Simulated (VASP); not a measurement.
# Ni (Pm-3m) in VASP: a series of runs

Ni is run at these levels: BLYP; tasks: relaxation of cell and atoms, single point.

All numbers are computed with VASP 6.6.1; they aren't measurements. Logs are shortened: lines on timing, memory, paths and dates and some standing lists are left out, and cuts for length are marked.

### Step 1. The cell of the first run

Symmetry: Pm-3m, No. 221, cubic system. Conventional cell: a = 2.278 Å, b = 2.278 Å, c = 2.278 Å, α = 90.00°, β = 90.00°, γ = 90.00°. Within 3.0 Å of Ni (site symmetry m-3m) lie 6 Ni at 2.28 Å.

### Step 2. Relaxation of cell and atoms, BLYP

INCAR

```
SYSTEM = Ni
PREC = Accurate
ENCUT = 600
EDIFF = 1E-7
ISMEAR = -1
SIGMA = 0.1
LREAL = .False.
LASPH = .True.
NELM = 60
ALGO = Normal
ISIF = 3
LWAVE = .False.
LCHARG = .False.
GGA = B5
ALDAX = 1.0
AGGAX = 1.0
AGGAC = 1.0
ALDAC = 0.0
IBRION = 2
NSW = 80
EDIFFG = -0.01
```

KPOINTS

```
Automatic mesh
0
Gamma
  14 14 14
  0 0 0
```

POSCAR

```
Ni
1.0
    2.2775907947      0.0000000000      0.0000000000
    0.0000000000      2.2775907947      0.0000000000
    0.0000000000      0.0000000000      2.2775907947
Ni
1
Direct
    0.0000000000      0.0000000000      0.0000000000
```

Potentials or basis: VASP PAW PBE potentials, release 64 (Ni).

Launch:

```sh
> cat potpaw_PBE.64/Ni/POTCAR > POTCAR
> mpirun -np 1 vasp_std > vasp.out
```

OUTCAR:

```text
SYSTEM = Ni
   PREC = Accurate
   ENCUT = 600
   EDIFF = 1E-7
   ISMEAR = -1
   LREAL = .False.
   LASPH = .True.
   NELM = 60
   ISIF = 3
   GGA = B5
   IBRION = 2
   NSW = 80
   EDIFFG = -0.01

 ion  position               nearest neighbor table
   1  0.000  0.000  0.000-

  LATTYP: Found a simple cubic cell.
 ALAT       =     2.2775907947

  Lattice vectors:

 A1 = (   2.2775907947,   0.0000000000,   0.0000000000)
 A2 = (   0.0000000000,   2.2775907947,   0.0000000000)
 A3 = (   0.0000000000,   0.0000000000,   2.2775907947)

Analysis of symmetry for initial positions (statically):
=====================================================================
 Subroutine PRICEL returns:
 Original cell was already a primitive cell.

 Routine SETGRP: Setting up the symmetry group for a
 simple cubic supercell.

 Subroutine GETGRP returns: Found 48 space group operations
 (whereof 48 operations were pure point group operations)
 out of a pool of 48 trial point group operations.

The static configuration has the point symmetry O_h .

Analysis of symmetry for dynamics (positions and initial velocities):
=====================================================================
 Subroutine PRICEL returns:
 Original cell was already a primitive cell.

 Routine SETGRP: Setting up the symmetry group for a
 simple cubic supercell.

 Subroutine GETGRP returns: Found 48 space group operations
 (whereof 48 operations were pure point group operations)
 out of a pool of 48 trial point group operations.

The dynamic configuration has the point symmetry O_h .

 Subroutine INISYM returns: Found 48 space group operations
 (whereof 48 operations are pure point group operations),
 and found     1 'primitive' translations

----------------------------------------------------------------------------------------

                                     Primitive cell

  volume of cell :      11.8148

  direct lattice vectors                    reciprocal lattice vectors
     2.277590795  0.000000000  0.000000000     0.439060433  0.000000000  0.000000000
     0.000000000  2.277590795  0.000000000     0.000000000  0.439060433  0.000000000
     0.000000000  0.000000000  2.277590795     0.000000000  0.000000000  0.439060433

  length of vectors
     2.277590795  2.277590795  2.277590795     0.439060433  0.439060433  0.439060433

[... 87 lines left out ...]
   TEBEG  =    0.0;   TEEND  =   0.0 temperature during run
   PSTRESS=    0.0 pullay stress
   NELECT =      10.0000    total number of electrons
   NUPDOWN=      -1.0000    fix difference up-down
   EMIN   =  10.00;   EMAX   =-10.00  energy-range for DOS
   EFERMI =   0.00;   METHOD = LEGACY
   ISMEAR =    -1;   SIGMA  =   0.10  broadening in eV -4-tet -1-fermi 0-gaus
   EFERMI_NEDOS =   21; number of points for ismear=-14 and -15
   IALGO  =     38    algorithm
   IMIX   =      4    mixing-type and parameters
     AMIX     =   0.40;   BMIX     =  1.00
     AMIX_MAG =   1.60;   BMIX_MAG =  1.00
  volume/ion in A,a.u.               =      11.81        79.73
  Fermi-wavevector in a.u.,A,eV,Ry     =   1.548576  2.926384 32.627954  2.398087
  Thomas-Fermi vector in A             =   2.653506
   LORBIT       =      0    0 simple, 1 ext, 2 COOP (PROOUT), +10 PAW based schemes
   GGA     = B5    functional components
   LHFCALC =     F    Hartree Fock is set to
   AEXX    =    0.0000 exact exchange contribution
   IVDW    =     0    specifies the selected vdW correction
   LEPSILON=     F    determine dielectric tensor
   LRPA    =     F    only Hartree local field effects (RPA)
 conjugate gradient relaxation of ions
 non-spin polarized calculation
  energy-cutoff  :      600.00
  volume of cell :       11.81
 maximum number of plane-waves:       407
   NGX =  9   NGY =  9   NGZ =  9

--------------------------------------- Ionic step        1  -------------------------------------------

 number of electron      10.0000000 magnetization

 number of electron       9.9999996 magnetization

 Free energy of the ion-electron system (eV)
  ---------------------------------------------------
  ext. energy  EPLUGINS =         0.00000000
  ---------------------------------------------------
  free energy    TOTEN  =        -4.02815764 eV

  energy without entropy =       -3.95663186  energy(sigma->0) =       -3.99239475

------------------------ aborting loop because EDIFF is reached ----------------------------------------

  FORCE on cell =-STRESS in cart. coord.  units (eV):
  Direction    XX          YY          ZZ          XY          YZ          ZX
  --------------------------------------------------------------------------------------
  -------------------------------------------------------------------------------------
  Total        1.3765759      1.3765759      1.3765759      0.0000000      0.0000000     -0.0000000
  in kB      186.6739255    186.6739255    186.6739255      0.0000000      0.0000000     -0.0000000
  external PRESSURE =     186.6739255 kB  Pullay stress =       0.0000000 kB
[... 57 lines left out ...]
--------------------------------------- Ionic step        3  -------------------------------------------

 number of electron       9.9999990 magnetization

 Free energy of the ion-electron system (eV)
  ---------------------------------------------------
  ext. energy  EPLUGINS =         0.00000000
  ---------------------------------------------------
  free energy    TOTEN  =        -4.10350389 eV

  energy without entropy =       -4.02309480  energy(sigma->0) =       -4.06329935

 E-fermi :   7.2049     XC(G=0): -11.4189

 val. band max:        7.1998513260   @ k =   0.3571   0.0714   0.0714
 cond. band min:       7.2074496380   @ k =   0.4286   0.3571   0.2143
 fundamental gap:      0.0075983119
 Fermi energy:         7.2048710785

 k-point     1 :       0.0000    0.0000    0.0000
  band No.  band energies     occupation
      1      -0.2276      2.00000
      2       4.1504      2.00000
      3       4.1505      2.00000
      4       7.2248      0.90065
      5       7.2248      0.90065
      6       7.2248      0.90063
      7      26.1332      0.00000
      8      26.1332      0.00000
      9      26.1332      0.00000
[... 265 lines left out ...]
 k-point    24 :       0.3571    0.2143    0.0000
  band No.  band energies     occupation
      1       3.6030      2.00000
      2       4.7428      2.00000
      3       5.4818      2.00000
      4       6.4885      1.99845
      5       6.9373      1.87114
      6       7.0694      1.58995
      7      14.4346      0.00000
      8      22.3179      0.00000
      9      29.4092      0.00000

 [... further k-points ...]
[... 5 lines left out ...]
  --------------------------------------------------------------------------------------
  -------------------------------------------------------------------------------------
  Total       -0.0033552     -0.0033552     -0.0033552     -0.0000000      0.0000000      0.0000000
  in kB       -0.4051671     -0.4051671     -0.4051671     -0.0000000      0.0000000      0.0000000
  external PRESSURE =      -0.4051671 kB  Pullay stress =       0.0000000 kB
[... 16 lines left out ...]
  FREE ENERGIE OF THE ION-ELECTRON SYSTEM (eV)
  ---------------------------------------------------
  free  energy   TOTEN  =        -4.1035038908 eV

  energy  without entropy=       -4.0230948050  energy(sigma->0) =       -4.06329935

 reached required accuracy - stopping structural energy minimisation
```

Wall time 34 s (1 thread of Intel Xeon 6975P-C, shared host); peak memory 0.13 GiB.

What came out:

| Item | Value |
| --- | --- |
| Free energy | -4.1035 eV |
| Relaxed volume | 13.27 Å³/atom |
| Relaxed cell | a = 2.367 Å, b = 2.367 Å, c = 2.367 Å, α = 90.00°, β = 90.00°, γ = 90.00° |
| Space group after relaxing (to 0.05 Å) | Pm-3m (No. 221) |
| Energy gained by relaxing | 75.3 meV/atom |
| Ionic steps | 3 |
| Pressure after relaxing | 0.0 GPa |
| Band gap on the k mesh | zero (band 5 reaches 7.97 eV, above the bottom of band 6 at 6.75 eV) |

Step by step:
```csv
step,energy change (eV),largest force (eV/Å),pressure (GPa),volume (Å³)
1,0.0000,0.0000,18.67,11.81
2,-0.0477,0.0000,-7.72,14.33
3,-0.0753,0.0000,-0.04,13.27
```

Final structure:
```
CELL_PARAMETERS angstrom
2.36735 0.00000 0.00000
0.00000 2.36735 0.00000
0.00000 0.00000 2.36735
ATOMIC_POSITIONS crystal
Ni 0.00000 0.00000 0.00000
```

Caveat: the PAW data sets were made with another functional, which shifts forces and pressure a little; the run has no spin polarisation. Spin polarisation is off, so any magnetic state and its effect on volume and gap are missing.

### Step 3. Single point, BLYP

This run uses another cell than the first one, of 13.26 Å³/atom, 1.122 times its volume.

INCAR

```
AGGAC = 1.0 ; AGGAX = 1.0
ALDAC = 0.0 ; ALDAX = 1.0
ALGO = Normal ; EDIFF = 1E-6
ENCUT = 520 ; GGA = B5
ISIF = 2 ; ISMEAR = -1
LASPH = T ; LCHARG = T
LELF = T ; LREAL = F
LVHAR = T ; LWAVE = F
NBANDS = 11 ; NELM = 60
PREC = Accurate ; SIGMA = 0.1
```

KPOINTS

```
k-points
0
Gamma
  22 22 22
```

POSCAR

```
Ni
1.0
    2.3669362900      0.0000000000      0.0000000000
    0.0000000000      2.3669362900      0.0000000000
    0.0000000000      0.0000000000      2.3669362900
Ni
1
Direct
    0.0000000000      0.0000000000      0.0000000000
```

Potentials or basis: VASP PAW PBE potentials, release 64 (Ni).

Launch:

```sh
> cat potpaw_PBE.64/Ni/POTCAR > POTCAR
> mpirun -np 1 vasp_std > vasp.out
```

OUTCAR:

```text
EDIFF = 1E-6
   ENCUT = 520
   GGA = B5
   ISIF = 2
   ISMEAR = -1
   LASPH = T
   LREAL = F
   NELM = 60
   PREC = Accurate

 ion  position               nearest neighbor table
   1  0.000  0.000  0.000-

  LATTYP: Found a simple cubic cell.
 ALAT       =     2.3669362900

  Lattice vectors:

 A1 = (   2.3669362900,   0.0000000000,   0.0000000000)
 A2 = (   0.0000000000,   2.3669362900,   0.0000000000)
 A3 = (   0.0000000000,   0.0000000000,   2.3669362900)

Analysis of symmetry for initial positions (statically):
[... 506 lines left out ...]
      3       4.3227      2.00000
      4       7.0597      1.63896
      5       7.1400      1.34078
      6       7.1668      1.21714
      7      23.5264      0.00000
      8      24.1693      0.00000
      9      26.7738      0.00000
     10      30.9694      0.00000
     11      33.2963      0.00000

 [... further k-points ...]
[... 5 lines left out ...]
  --------------------------------------------------------------------------------------
  -------------------------------------------------------------------------------------
  Total        0.0036851      0.0036851      0.0036851     -0.0000000     -0.0000000     -0.0000000
  in kB        0.4452511      0.4452511      0.4452511     -0.0000000     -0.0000000     -0.0000000
  external PRESSURE =       0.4452511 kB  Pullay stress =       0.0000000 kB

 VOLUME and BASIS-vectors are now :
 -----------------------------------------------------------------------------
  energy-cutoff  :      520.00
  volume of cell :       13.26
      direct lattice vectors                 reciprocal lattice vectors
     2.366936290  0.000000000  0.000000000     0.422487079  0.000000000  0.000000000
     0.000000000  2.366936290  0.000000000     0.000000000  0.422487079  0.000000000
     0.000000000  0.000000000  2.366936290     0.000000000  0.000000000  0.422487079

 POSITION                                       TOTAL-FORCE (eV/Angst)
 -----------------------------------------------------------------------------------
      0.00000      0.00000      0.00000         0.000000      0.000000      0.000000
 -----------------------------------------------------------------------------------
    total drift:                                0.000000      0.000000      0.000000

  FREE ENERGIE OF THE ION-ELECTRON SYSTEM (eV)
  ---------------------------------------------------
  free  energy   TOTEN  =        -4.1052060237 eV

  energy  without entropy=       -4.0267622261  energy(sigma->0) =       -4.06598412
```

stdout:

```text
POSCAR found type information on POSCAR Ni
 POSCAR found :  1 types and       1 ions
 scaLAPACK will be used
 -----------------------------------------------------------------------------
|                                                                             |
|                                                                             |
|     You enforced a specific xc type in the INCAR file but a different       |
|     I HOPE YOU KNOW WHAT YOU ARE DOING!                                     |
|                                                                             |
 -----------------------------------------------------------------------------

 LDA part: xc-table for (Slater(with rela. corr.)+VWN5), standard interpolation
 POSCAR, INCAR and KPOINTS ok, starting setup
 FFT: planning ... GRIDC
 FFT: planning ... GRID_SOFT
 FFT: planning ... GRID
 WAVECAR not read
 entering main loop
```

Run time: 34 s. Hardware: 1 thread of Intel Xeon 6975P-C, shared host; peak memory 0.16 GiB.

What came out:

| Quantity | Value |
| --- | --- |
| Free energy | -4.1052 eV |
| Pressure | 0.0 GPa |
| Band gap on the k mesh | zero (band 5 reaches 7.98 eV, above the bottom of band 6 at 6.78 eV) |

Caveat: the PAW data sets were made with another functional, which shifts forces and pressure a little; the run has no spin polarisation. Spin polarisation is off, so any magnetic state and its effect on volume and gap are missing.
